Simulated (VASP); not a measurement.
# In (Cmce) in VASP: single point with r2SCAN

Aim: the single point of In with r2SCAN.

Everything below comes from runs of VASP 6.6.1. Logs are shortened: lines on timing, memory, paths and dates and some standing lists are left out, and cuts for length are marked.

## 1. The cell of the first run

It takes space group Cmce (No. 64, orthorhombic). The conventional cell has a = 6.288 Å, b = 4.156 Å, c = 8.476 Å, α = 90.00°, β = 90.00°, γ = 90.00°. Within 3.1 Å of In (site symmetry m) lie 3 In at 2.34 to 3.07 Å.

## 2. Single point, r2SCAN

Contents of POSCAR:

```
In
1.0
    3.1440151445     -2.0779534966      0.0000000000
    3.1440151445      2.0779534966      0.0000000000
    0.0000000000      0.0000000000      8.4764901760
In
4
Direct
    0.8500000000      0.1500000000      0.1170000000
    0.6500000000      0.3500000000      0.6170000000
    0.1500000000      0.8500000000      0.8830000000
    0.3500000000      0.6500000000      0.3830000000
```

Contents of INCAR.step1:

```
PREC = Accurate ; ENCUT = 550
ISMEAR = 0 ; SIGMA = 0.1
LREAL = F ; LASPH = T
NELM = 120 ; NBANDS = 34
GGA = PE ; ALGO = Normal
EDIFF = 1E-5 ; LWAVE = T
LCHARG = F ; GGA_COMPAT = F
```

Contents of INCAR.step2:

```
PREC = Accurate ; ENCUT = 550
EDIFF = 1E-6 ; ISMEAR = 0
SIGMA = 0.1 ; LREAL = F
LASPH = T ; NELM = 120
ALGO = Normal ; ISIF = 2
LWAVE = F ; LCHARG = F
METAGGA = R2SCAN ; LMIXTAU = T
NBANDS = 34 ; ISTART = 1
GGA_COMPAT = F
```

Contents of KPOINTS:

```
regular mesh
0
Gamma
  6 6 2
```

Potentials or basis: VASP PAW PBE potentials, release 64 (In_d).

Started as:

```sh
> cat potpaw_PBE.64/In_d/POTCAR > POTCAR
> cp INCAR.step1 INCAR
> mpirun -np 1 vasp_std > vasp.out
> cp INCAR.step2 INCAR
> mpirun -np 1 vasp_std > vasp.out
```

OUTCAR:

```text
PREC = Accurate
   ENCUT = 550
   EDIFF = 1E-6
   ISMEAR = 0
   LREAL = F
   LASPH = T
   NELM = 120
   ISIF = 2
   METAGGA = R2SCAN
   ISTART = 1

 ion  position               nearest neighbor table
   1  0.850  0.150  0.117-   3 2.34   4 3.07   4 3.07   3 3.52   3 3.81   3 3.81   4 3.87   4 3.87

   2  0.650  0.350  0.617-   4 2.34   3 3.07   3 3.07   4 3.52   4 3.81   4 3.81   3 3.87   3 3.87

   3  0.150  0.850  0.883-   1 2.34   2 3.07   2 3.07   1 3.52   1 3.81   1 3.81   2 3.87   2 3.87

   4  0.350  0.650  0.383-   2 2.34   1 3.07   1 3.07   2 3.52   2 3.81   2 3.81   1 3.87   1 3.87

  LATTYP: Found a base centered orthorhombic cell.
 ALAT       =     4.1559069932
 B/A-ratio  =     1.5130344108
 C/A-ratio  =     2.0396246090

  Lattice vectors:

 A1 = (  -3.1440151445,  -2.0779534966,   0.0000000000)
 A2 = (   3.1440151445,  -2.0779534966,   0.0000000000)
 A3 = (   0.0000000000,   0.0000000000,   8.4764901760)

Analysis of symmetry for initial positions (statically):
=====================================================================
 Subroutine PRICEL returns:
 Original cell was already a primitive cell.

 Routine SETGRP: Setting up the symmetry group for a
 base centered orthorhombic supercell.

 Subroutine GETGRP returns: Found  8 space group operations
 (whereof  4 operations were pure point group operations)
 out of a pool of  8 trial point group operations.

The static configuration has the point symmetry C_2h.
 The point group associated with its full space group is D_2h.

Analysis of symmetry for dynamics (positions and initial velocities):
=====================================================================
 Subroutine PRICEL returns:
 Original cell was already a primitive cell.

 Routine SETGRP: Setting up the symmetry group for a
 base centered orthorhombic supercell.

 Subroutine GETGRP returns: Found  8 space group operations
 (whereof  4 operations were pure point group operations)
 out of a pool of  8 trial point group operations.

The dynamic configuration has the point symmetry C_2h.
 The point group associated with its full space group is D_2h.

 Subroutine INISYM returns: Found  8 space group operations
 (whereof  4 operations are pure point group operations),
 and found     1 'primitive' translations

----------------------------------------------------------------------------------------

                                     Primitive cell

  volume of cell :     110.7558

  direct lattice vectors                    reciprocal lattice vectors
     3.144015144 -2.077953497  0.000000000     0.159032313 -0.240621362  0.000000000
     3.144015144  2.077953497  0.000000000     0.159032313  0.240621362  0.000000000
     0.000000000  0.000000000  8.476490176     0.000000000  0.000000000  0.117973357

  length of vectors
     3.768649886  3.768649886  8.476490176     0.288426622  0.288426622  0.117973357

  position of ions in fractional coordinates (direct lattice)
     0.850000000  0.150000000  0.117000000
     0.650000000  0.350000000  0.617000000
     0.150000000  0.850000000  0.883000000
     0.350000000  0.650000000  0.383000000

  ion indices of the primitive-cell ions
   primitive index   ion index
                 1           1
                 2           2
                 3           3
                 4           4

----------------------------------------------------------------------------------------

 KPOINTS: regular mesh

Automatic generation of k-mesh.
 Grid dimensions read from file:
 generate k-points for:    6    6    2

 Generating k-lattice:

  Cartesian coordinates                     Fractional coordinates (reciprocal lattice)
     0.026505385 -0.040103560  0.000000000     0.166666667  0.000000000  0.000000000
     0.026505385  0.040103560  0.000000000     0.000000000  0.166666667  0.000000000
     0.000000000  0.000000000  0.058986678     0.000000000  0.000000000  0.500000000

  Length of vectors
     0.048071104  0.048071104  0.058986678

  Shift w.r.t. Gamma in fractional coordinates (k-lattice)
     0.000000000  0.000000000  0.000000000

 Subroutine IBZKPT returns following result:
 ===========================================

 Found     26 irreducible k-points:

 Following reciprocal coordinates:
            Coordinates               Weight
  0.000000  0.000000  0.000000      1.000000
  0.166667 -0.000000  0.000000      4.000000
  0.333333 -0.000000  0.000000      4.000000
  0.500000  0.000000  0.000000      2.000000
  0.166667  0.166667  0.000000      2.000000
  0.333333  0.166667  0.000000      4.000000
[... 16 lines left out ...]
  0.333333  0.333333  0.500000      2.000000
  0.500000  0.333333  0.500000      4.000000
 [... further k-points ...]
   k-points           NKPTS =     26   k-points in BZ     NKDIM =     26   number of bands    NBANDS=     34
   number of dos      NEDOS =    301   number of ions     NIONS =      4
   total plane-waves  NPLWV =  63000
   dimension x,y,z NGX =    30 NGY =   30 NGZ =   70
   dimension x,y,z NGXF=    60 NGYF=   60 NGZF=  140
   ions per type =               4
   NGX,Y,Z   is equivalent  to a cutoff of  13.23, 13.23, 13.73 a.u.
   NGXF,Y,Z  is equivalent  to a cutoff of  26.47, 26.47, 27.46 a.u.
 SYSTEM =  unknown system
   PREC   = accura    normal or accurate (medium, high low for compatibility)
   ISTART =      1    job   : 0-new  1-cont  2-samecut
   ICHARG =      0    charge: 1-file 2-atom 10-const
   ISPIN  =      1    spin polarized calculation?
   LNONCOLLINEAR =      F non collinear calculations
   LSORBIT =      F    spin-orbit coupling
   LASPH  =      T    aspherical Exc in radial PAW
   ENCUT  =  550.0 eV  40.42 Ry    6.36 a.u.   7.21  7.21 16.21*2*pi/ulx,y,z
   NELM   =    120;   NELMIN=  2; NELMDL=  0     # of ELM steps
   EDIFF  = 0.1E-05   stopping-criterion for ELM
   LREAL  =      F    real-space projection
   EDIFFG = 0.1E-04   stopping-criterion for IOM
   NSW    =      0    number of steps for IOM
   IBRION =     -1    ionic relax: 0-MD 1-quasi-New 2-CG
   NFREE  =      0    steps in history (QN), initial steepest desc. (CG)
   ISIF   =      2    stress and relaxation
   ISYM   =      2    0-nonsym 1-usesym 2-fastsym
   POTIM  = 0.5000    time-step for ionic-motion
   TEBEG  =    0.0;   TEEND  =   0.0 temperature during run
   PSTRESS=    0.0 pullay stress
   NELECT =      52.0000    total number of electrons
   NUPDOWN=      -1.0000    fix difference up-down
   EMIN   =  10.00;   EMAX   =-10.00  energy-range for DOS
   EFERMI =   0.00;   METHOD = LEGACY
   ISMEAR =     0;   SIGMA  =   0.10  broadening in eV -4-tet -1-fermi 0-gaus
   EFERMI_NEDOS =   21; number of points for ismear=-14 and -15
   IALGO  =     38    algorithm
   IMIX   =      4    mixing-type and parameters
     AMIX     =   0.40;   BMIX     =  1.00
     AMIX_MAG =   1.60;   BMIX_MAG =  1.00
  volume/ion in A,a.u.               =      27.69       186.85
  Fermi-wavevector in a.u.,A,eV,Ry     =   1.272391  2.404470 22.027530  1.618978
  Thomas-Fermi vector in A             =   2.405272
   LORBIT       =      0    0 simple, 1 ext, 2 COOP (PROOUT), +10 PAW based schemes
   METAGGA = R2SCAN    functional components
   LHFCALC =     F    Hartree Fock is set to
   AEXX    =    0.0000 exact exchange contribution
   IVDW    =     0    specifies the selected vdW correction
   LEPSILON=     F    determine dielectric tensor
   LRPA    =     F    only Hartree local field effects (RPA)
 non-spin polarized calculation
 Gauss-broadening in eV      SIGMA  =   0.10
  energy-cutoff  :      550.00
  volume of cell :      110.76
 maximum number of plane-waves:      3268
 NGX is ok and might be reduce to    30

 number of electron      51.9999997 magnetization

 Free energy of the ion-electron system (eV)
  ---------------------------------------------------
  ext. energy  EPLUGINS =         0.00000000
  ---------------------------------------------------
  free energy    TOTEN  =       -87.68787140 eV

  energy without entropy =      -87.67802228  energy(sigma->0) =      -87.68294684

 E-fermi :   6.8213     XC(G=0): -10.6129

 val. band max:        6.7674542414   @ k =  -0.3333   0.3333   0.5000
 cond. band min:       6.8438791881   @ k =   0.3333   0.3333   0.0000
 fundamental gap:      0.0764249467
 Fermi energy:         6.8213445790

 k-point     1 :       0.0000    0.0000    0.0000
  band No.  band energies     occupation
      1      -9.7832      2.00000
      2      -9.6136      2.00000
      3      -9.1764      2.00000
      4      -9.0330      2.00000
      5      -9.0201      2.00000
      6      -8.9029      2.00000
[... 26 lines left out ...]
     33      13.9182      0.00000
     34      13.9303      0.00000

 k-point     2 :       0.1667   -0.0000    0.0000
  band No.  band energies     occupation
      1      -9.7689      2.00000
      2      -9.6260      2.00000
      3      -9.1440      2.00000
      4      -9.0337      2.00000
      5      -9.0278      2.00000
      6      -8.9036      2.00000
[... 26 lines left out ...]
     33      14.7634      0.00000
     34      14.8953      0.00000

 k-point     3 :       0.3333   -0.0000    0.0000
  band No.  band energies     occupation
      1      -9.7350      2.00000
      2      -9.6574      2.00000
      3      -9.0646      2.00000
      4      -9.0438      2.00000
      5      -9.0409      2.00000
      6      -8.9208      2.00000
[... 26 lines left out ...]
     33      12.8917      0.00000
     34      13.6157      0.00000
[... 704 lines left out ...]
 k-point    23 :       0.3333    0.3333    0.5000
  band No.  band energies     occupation
      1      -9.7098      2.00000
      2      -9.7098      2.00000
      3      -9.0611      2.00000
      4      -9.0611      2.00000
      5      -9.0403      2.00000
      6      -9.0403      2.00000
[... 26 lines left out ...]
     33      11.9687      0.00000
     34      11.9687      0.00000

 k-point    24 :       0.5000    0.3333    0.5000
  band No.  band energies     occupation
      1      -9.7096      2.00000
      2      -9.7096      2.00000
      3      -9.0490      2.00000
      4      -9.0490      2.00000
      5      -9.0417      2.00000
      6      -9.0417      2.00000
[... 26 lines left out ...]
     33      12.0326      0.00000
     34      12.0326      0.00000

 [... further k-points ...]

------------------------ aborting loop because EDIFF is reached ----------------------------------------

  FORCE on cell =-STRESS in cart. coord.  units (eV):
  Direction    XX          YY          ZZ          XY          YZ          ZX
  --------------------------------------------------------------------------------------
  -------------------------------------------------------------------------------------
  Total       -2.3514725      4.7780237     17.6518578      0.0000000      0.0000000      0.0000000
  in kB      -34.0160575     69.1181924    255.3491937      0.0000000      0.0000000      0.0000000
  external PRESSURE =      96.8171096 kB  Pullay stress =       0.0000000 kB

 VOLUME and BASIS-vectors are now :
 -----------------------------------------------------------------------------
  energy-cutoff  :      550.00
  volume of cell :      110.76
      direct lattice vectors                 reciprocal lattice vectors
     3.144015144 -2.077953497  0.000000000     0.159032313 -0.240621362  0.000000000
     3.144015144  2.077953497  0.000000000     0.159032313  0.240621362  0.000000000
     0.000000000  0.000000000  8.476490176     0.000000000  0.000000000  0.117973357

 POSITION                                       TOTAL-FORCE (eV/Angst)
 -----------------------------------------------------------------------------------
      3.14402     -1.45457      0.99175         0.000000      2.902741      4.586705
      3.14402     -0.62339      5.22999         0.000000     -2.902741      4.586705
      3.14402      1.45457      7.48474         0.000000     -2.902741     -4.586705
      3.14402      0.62339      3.24650         0.000000      2.902741     -4.586705
 -----------------------------------------------------------------------------------
    total drift:                                0.000000     -0.000000      0.000000

  FREE ENERGIE OF THE ION-ELECTRON SYSTEM (eV)
  ---------------------------------------------------
  free  energy   TOTEN  =       -87.6878713954 eV

  energy  without entropy=      -87.6780222751  energy(sigma->0) =      -87.68294684
```

Wall time 8.3 min (1 thread of Oxide Virtual Turin-like, shared host); peak memory 0.25 GiB.

What came out:

| Quantity | Value |
| --- | --- |
| Free energy | -87.6879 eV |
| Pressure | 9.7 GPa |
| Largest force | 5.428 eV/Å |
| Band gap on the k mesh | zero (bands 26 and 27 overlap by 5.09 eV) |

Forces on the atoms (eV/Å):
```
In   0.000  2.903  4.587
In   0.000 -2.903  4.587
In   0.000 -2.903 -4.587
In   0.000  2.903 -4.587
```

Caveat: the k points lie up to 0.37 Å⁻¹ apart, too coarse for converged energies and pressures of a metal; the PAW data sets were made with another functional, which shifts forces and pressure a little; spin-orbit coupling is left out, which moves the levels of the heavy elements.

The gap in the log of VASP goes by the Fermi energy; the results here count the filled bands.